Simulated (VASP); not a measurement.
# Ru (P6_3/mmc) in VASP: further runs, part 2 of 2

VASP 6.6.1.

## (3) Single point, r2SCAN

File POSCAR:

```
Ru
1.0
   -1.3516853734      2.3411877425      0.0000000000
    0.0000000000      0.0000000000      4.2640821151
    4.0550561201      2.3411877425      0.0000000000
Ru
4
Direct
    0.5000000000      0.2500000000      0.1666666670
    0.0000000000      0.2500000000      0.6666666670
    0.0000000000      0.7500000000      0.3333333330
    0.5000000000      0.7500000000      0.8333333330
```

File INCAR.step1:

```
PREC = Accurate ; ENCUT = 520
ISMEAR = -1 ; SIGMA = 0.08
LREAL = F ; LASPH = T
NELM = 100 ; NBANDS = 36
GGA = PE ; ALGO = Normal
EDIFF = 1E-4 ; LWAVE = T
LCHARG = F
```

File INCAR.step2:

```
PREC = Accurate ; ENCUT = 520
EDIFF = 1E-6 ; ISMEAR = -1
SIGMA = 0.08 ; LREAL = F
LASPH = T ; NELM = 100
ALGO = Normal ; ISIF = 2
LWAVE = F ; LCHARG = F
METAGGA = R2SCAN ; LMIXTAU = T
NBANDS = 36 ; ISTART = 1
```

File KPOINTS:

```
regular mesh
0
Gamma
  12 8 7
```

Potentials or basis: VASP PAW PBE potentials, release 64 (Ru_pv).

The run is started by

```bash
> cat potpaw_PBE.64/Ru_pv/POTCAR > POTCAR
> cp INCAR.step1 INCAR
> mpirun -np 1 vasp_std > vasp.out
> cp INCAR.step2 INCAR
> mpirun -np 1 vasp_std > vasp.out
```

OUTCAR:

```text
PREC = Accurate
   ENCUT = 520
   EDIFF = 1E-6
   ISMEAR = -1
   LREAL = F
   LASPH = T
   NELM = 100
   ISIF = 2
   METAGGA = R2SCAN
   ISTART = 1

 ion  position               nearest neighbor table
   1  0.500  0.250  0.167-   3 2.64   3 2.64   3 2.64   3 2.64   4 2.64   4 2.64   2 2.70   2 2.70
                             2 2.70   2 2.70
   2  0.000  0.250  0.667-   4 2.64   4 2.64   4 2.64   4 2.64   3 2.64   3 2.64   1 2.70   1 2.70
                             1 2.70   1 2.70
   3  0.000  0.750  0.333-   1 2.64   1 2.64   1 2.64   1 2.64   2 2.64   2 2.64   4 2.70   4 2.70
                             4 2.70   4 2.70
   4  0.500  0.750  0.833-   2 2.64   2 2.64   2 2.64   2 2.64   1 2.64   1 2.64   3 2.70   3 2.70
                             3 2.70   3 2.70

  LATTYP: Found a simple orthorhombic cell.
 ALAT       =     2.7033707467
 B/A-ratio  =     1.5773205064
 C/A-ratio  =     1.7320508076

  Lattice vectors:

 A1 = (  -1.3516853734,   2.3411877425,   0.0000000000)
 A2 = (   0.0000000000,   0.0000000000,   4.2640821151)
 A3 = (   4.0550561201,   2.3411877425,   0.0000000000)

Analysis of symmetry for initial positions (statically):
=====================================================================
 Subroutine PRICEL returns following result:

  LATTYP: Found a hexagonal cell.
 ALAT       =     2.7033707467
 C/A-ratio  =     1.5773205064

  Lattice vectors:

 A1 = (   1.3516853733,   2.3411877425,   0.0000000000)
 A2 = (  -2.7033707468,   0.0000000000,   0.0000000000)
 A3 = (   0.0000000000,   0.0000000000,   4.2640821151)

   2 primitive cells build up your supercell.

 Routine SETGRP: Setting up the symmetry group for a
 simple orthorhombic supercell.

 Subroutine GETGRP returns: Found  8 space group operations
 (whereof  4 operations were pure point group operations)
 out of a pool of  8 trial point group operations.

The static configuration has the point symmetry C_2h.
 The point group associated with its full space group is D_2h.

Analysis of symmetry for dynamics (positions and initial velocities):
=====================================================================
 Subroutine PRICEL returns following result:

  LATTYP: Found a hexagonal cell.
 ALAT       =     2.7033707467
 C/A-ratio  =     1.5773205064

  Lattice vectors:

 A1 = (   1.3516853733,   2.3411877425,   0.0000000000)
 A2 = (  -2.7033707468,   0.0000000000,   0.0000000000)
 A3 = (   0.0000000000,   0.0000000000,   4.2640821151)

   2 primitive cells build up your supercell.

 Routine SETGRP: Setting up the symmetry group for a
 simple orthorhombic supercell.

 Subroutine GETGRP returns: Found  8 space group operations
 (whereof  4 operations were pure point group operations)
 out of a pool of  8 trial point group operations.

The dynamic configuration has the point symmetry C_2h.
 The point group associated with its full space group is D_2h.

 Subroutine INISYM returns: Found  8 space group operations
 (whereof  4 operations are pure point group operations),
 and found     2 'primitive' translations

[... 35 lines left out ...]
     0.000000000  0.000000000  0.029314632     0.000000000  0.125000000  0.000000000
     0.026422041  0.015254772  0.000000000     0.000000000  0.000000000  0.142857143

  Length of vectors
     0.030825714  0.029314632  0.030509544

  Shift w.r.t. Gamma in fractional coordinates (k-lattice)
     0.000000000  0.000000000  0.000000000

 Subroutine IBZKPT returns following result:
 ===========================================

 Found    140 irreducible k-points:

 Following reciprocal coordinates:
            Coordinates               Weight
  0.000000  0.000000  0.000000      1.000000
  0.083333  0.000000  0.000000      2.000000
  0.166667  0.000000  0.000000      2.000000
  0.250000  0.000000  0.000000      2.000000
  0.333333  0.000000 -0.000000      2.000000
  0.416667  0.000000  0.000000      2.000000
[... 16 lines left out ...]
  0.083333  0.375000  0.000000      4.000000
  0.166667  0.375000  0.000000      4.000000
 [... further k-points ...]
   k-points           NKPTS =    140   k-points in BZ     NKDIM =    140   number of bands    NBANDS=     36
   number of dos      NEDOS =    301   number of ions     NIONS =      4
   total plane-waves  NPLWV =  23040
   dimension x,y,z NGX =    20 NGY =   32 NGZ =   36
   dimension x,y,z NGXF=    40 NGYF=   64 NGZF=   72
   ions per type =               4
   NGX,Y,Z   is equivalent  to a cutoff of  12.30, 12.48, 12.78 a.u.
   NGXF,Y,Z  is equivalent  to a cutoff of  24.60, 24.95, 25.56 a.u.
 SYSTEM =  unknown system
   PREC   = accura    normal or accurate (medium, high low for compatibility)
   ISTART =      1    job   : 0-new  1-cont  2-samecut
   ICHARG =      0    charge: 1-file 2-atom 10-const
   ISPIN  =      1    spin polarized calculation?
   LNONCOLLINEAR =      F non collinear calculations
   LSORBIT =      F    spin-orbit coupling
   LASPH  =      T    aspherical Exc in radial PAW
   ENCUT  =  520.0 eV  38.22 Ry    6.18 a.u.   5.03  7.93  8.71*2*pi/ulx,y,z
   NELM   =    100;   NELMIN=  2; NELMDL=  0     # of ELM steps
   EDIFF  = 0.1E-05   stopping-criterion for ELM
   LREAL  =      F    real-space projection
   EDIFFG = 0.1E-04   stopping-criterion for IOM
   NSW    =      0    number of steps for IOM
   IBRION =     -1    ionic relax: 0-MD 1-quasi-New 2-CG
   NFREE  =      0    steps in history (QN), initial steepest desc. (CG)
   ISIF   =      2    stress and relaxation
   ISYM   =      2    0-nonsym 1-usesym 2-fastsym
   POTIM  = 0.5000    time-step for ionic-motion
   TEBEG  =    0.0;   TEEND  =   0.0 temperature during run
   PSTRESS=    0.0 pullay stress
   NELECT =      56.0000    total number of electrons
   NUPDOWN=      -1.0000    fix difference up-down
   EMIN   =  10.00;   EMAX   =-10.00  energy-range for DOS
   EFERMI =   0.00;   METHOD = LEGACY
   ISMEAR =    -1;   SIGMA  =   0.08  broadening in eV -4-tet -1-fermi 0-gaus
   EFERMI_NEDOS =   21; number of points for ismear=-14 and -15
   IALGO  =     38    algorithm
   IMIX   =      4    mixing-type and parameters
     AMIX     =   0.40;   BMIX     =  1.00
     AMIX_MAG =   1.60;   BMIX_MAG =  1.00
  volume/ion in A,a.u.               =      13.49        91.06
  Fermi-wavevector in a.u.,A,eV,Ry     =   1.657315  3.131871 37.371023  2.746693
  Thomas-Fermi vector in A             =   2.745089
   LORBIT       =      0    0 simple, 1 ext, 2 COOP (PROOUT), +10 PAW based schemes
   METAGGA = R2SCAN    functional components
   LHFCALC =     F    Hartree Fock is set to
   AEXX    =    0.0000 exact exchange contribution
   IVDW    =     0    specifies the selected vdW correction
   LEPSILON=     F    determine dielectric tensor
   LRPA    =     F    only Hartree local field effects (RPA)
 non-spin polarized calculation
  energy-cutoff  :      520.00
  volume of cell :       53.98
 maximum number of plane-waves:      1476
   NGX = 11   NGY = 15   NGZ = 17

 number of electron      56.0000005 magnetization

 Free energy of the ion-electron system (eV)
  ---------------------------------------------------
  ext. energy  EPLUGINS =         0.00000000
  ---------------------------------------------------
  free energy    TOTEN  =      -101.75391517 eV

  energy without entropy =     -101.68953036  energy(sigma->0) =     -101.72172277

 E-fermi :  12.8549     XC(G=0): -15.4522

 val. band max:       12.8529357120   @ k =   0.2500   0.1250   0.2857
 cond. band min:      12.8553138032   @ k =   0.2500   0.3750   0.1429
 fundamental gap:      0.0023780912
 Fermi energy:        12.8549036076

 k-point     1 :       0.0000    0.0000    0.0000
  band No.  band energies     occupation
      1     -32.2772      2.00000
      2     -32.0657      2.00000
      3     -31.8524      2.00000
      4     -31.7453      2.00000
      5     -31.5050      2.00000
      6     -31.3349      2.00000
[... 925 lines left out ...]
     35      18.3668      0.00000
     36      19.2603      0.00000

 [... further k-points ...]
[... 5 lines left out ...]
  --------------------------------------------------------------------------------------
  -------------------------------------------------------------------------------------
  Total        0.5446304      0.4942216      0.5478128      0.0436553      0.0000000     -0.0000000
  in kB       16.1664639     14.6701609     16.2609281      1.2958364      0.0000000     -0.0000000
  external PRESSURE =      15.6991843 kB  Pullay stress =       0.0000000 kB

 VOLUME and BASIS-vectors are now :
 -----------------------------------------------------------------------------
  energy-cutoff  :      520.00
  volume of cell :       53.98
      direct lattice vectors                 reciprocal lattice vectors
    -1.351685373  2.341187742  0.000000000    -0.184954284  0.320350216  0.000000000
     0.000000000  0.000000000  4.264082115     0.000000000  0.000000000  0.234517060
     4.055056120  2.341187742  0.000000000     0.184954284  0.106783405  0.000000000

 POSITION                                       TOTAL-FORCE (eV/Angst)
 -----------------------------------------------------------------------------------
      0.00000      1.56079      1.06602        -0.000887     -0.000512      0.000000
      2.70337      1.56079      1.06602        -0.000887     -0.000512      0.000000
      1.35169      0.78040      3.19806         0.000887      0.000512     -0.000000
      2.70337      3.12158      3.19806         0.000887      0.000512     -0.000000
 -----------------------------------------------------------------------------------
    total drift:                                0.000000      0.000000      0.000000

  FREE ENERGIE OF THE ION-ELECTRON SYSTEM (eV)
  ---------------------------------------------------
  free  energy   TOTEN  =      -101.7539151735 eV

  energy  without entropy=     -101.6895303614  energy(sigma->0) =     -101.72172277
```

Wall time 4.5 min (1 thread of Intel Xeon 6975P-C (Granite Rapids), shared host); peak memory 0.3 GiB.

What came out:

| Quantity | Value |
| --- | --- |
| Free energy | -101.7539 eV |
| Pressure | 1.6 GPa |
| Band gap on the k mesh | zero (bands 28 and 29 overlap by 2.62 eV) |

Caveat: the PAW data sets were made with another functional, which shifts forces and pressure a little.
